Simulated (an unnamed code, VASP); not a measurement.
## InSe in VASP and in the unnamed code

Contents of INCAR:

```
PREC = Accurate
ENCUT = 500
EDIFF = 1E-6
ISMEAR = 0
SIGMA = 0.02
LREAL = F
LASPH = T
NELM = 120
ALGO = Normal
ISIF = 2
LWAVE = F
LCHARG = F
GGA = PE
IVDW = 12
NBANDS = 27
GGA_COMPAT = F
```

The input KPOINTS:

```
regular mesh
0
Gamma
  12 12 12
```

File POSCAR:

```
InSe
1.0
    1.9999996503      1.1547003365      8.3166700000
   -1.9999996503      1.1547003365      8.3166700000
    0.0000000000     -2.3094006730      8.3166700000
In Se
2 2
Direct
    0.0000000000      0.0000000000      0.0000000000
    0.1122000000      0.1122000000      0.1122000000
    0.6155000000      0.6155000000      0.6155000000
    0.8300000000      0.8300000000      0.8300000000
```

Input for the unnamed code:

```yaml
crystal:
  lattice:
    - [1.9999996503, 1.1547003365, 8.31667]
    - [-1.9999996503, 1.1547003365, 8.31667]
    - [0.0, -2.309400673, 8.31667]
  atoms:
    - { symbol: In, position: [0.0, 0.0, 0.0] }
    - { symbol: In, position: [0.1122, 0.1122, 0.1122] }
    - { symbol: Se, position: [0.6155, 0.6155, 0.6155] }
    - { symbol: Se, position: [0.83, 0.83, 0.83] }
basis:
  ecutwfc: 420
kpoints:
  mp_grid: { grid: [12, 12, 12] }
hamiltonian:
  xc: pbe
  dispersion: d3bj
scf:
  occupations: { method: gaussian, width: 0.02 }
output:
  forces: true
  stress: true
  eigenvalues: true
  populations: true
```

Alike in both runs: task single point; functional PBE; dispersion D3(BJ); k mesh 12 × 12 × 12; occupations gaussian, width 0.02 eV; no spin polarisation.

```csv
,VASP,unnamed code
version,VASP 6.6.1,unnamed code
potentials or method,"VASP PAW PBE potentials, release 64 (In_d, Se)","scalar-relativistic, plane waves, PAW"
plane-wave cutoff (eV),500,420
valence electrons in the cell,38,58
```

VASP gave:

```
gap on the k mesh at the Fermi level (eV)                     : 0.38
least direct gap on the mesh (eV)                             : 0.38
pressure (GPa)                                                : 1.1
traceless stress, the component that is largest in VASP (GPa) : -0.54
rms of the force components (eV/Å)                            : 0.126
```

Q: What did the unnamed code give for the same quantities?

A: gap on the k mesh at the Fermi level (eV): 0.39; least direct gap on the mesh (eV): 0.39; pressure (GPa): 1.1; traceless stress, the component that is largest in VASP (GPa): -0.53; rms of the force components (eV/Å): 0.117.

Atom by atom the forces differ by 0.009 eV/Å (rms over components). VASP's potentials hold 38 valence electrons a cell and the unnamed code's 58, so a difference there can come from the potentials and not from the codes.

Cost of the runs:

|  | VASP | unnamed code |
| --- | --- | --- |
| wall time | not given | 62 s |
| run on | 1 core | 1 thread |
| processor | Intel Xeon 8259CL | Intel Xeon Platinum 8259CL (Skylake/Cascade Lake) |
| launch command | `mpirun -np 1 vasp_std > vasp.out` | `dft run input.yaml --threads 1 --pin off --max-ram 2560MiB --backend cpu --events-out ev --progress --plain --runs-dir out` |

Each time is that of a single run on a host shared with other jobs, which can slow it. A run may also have computed things that aren't shown. The unnamed code was a development build. These times show the scale of the cost.
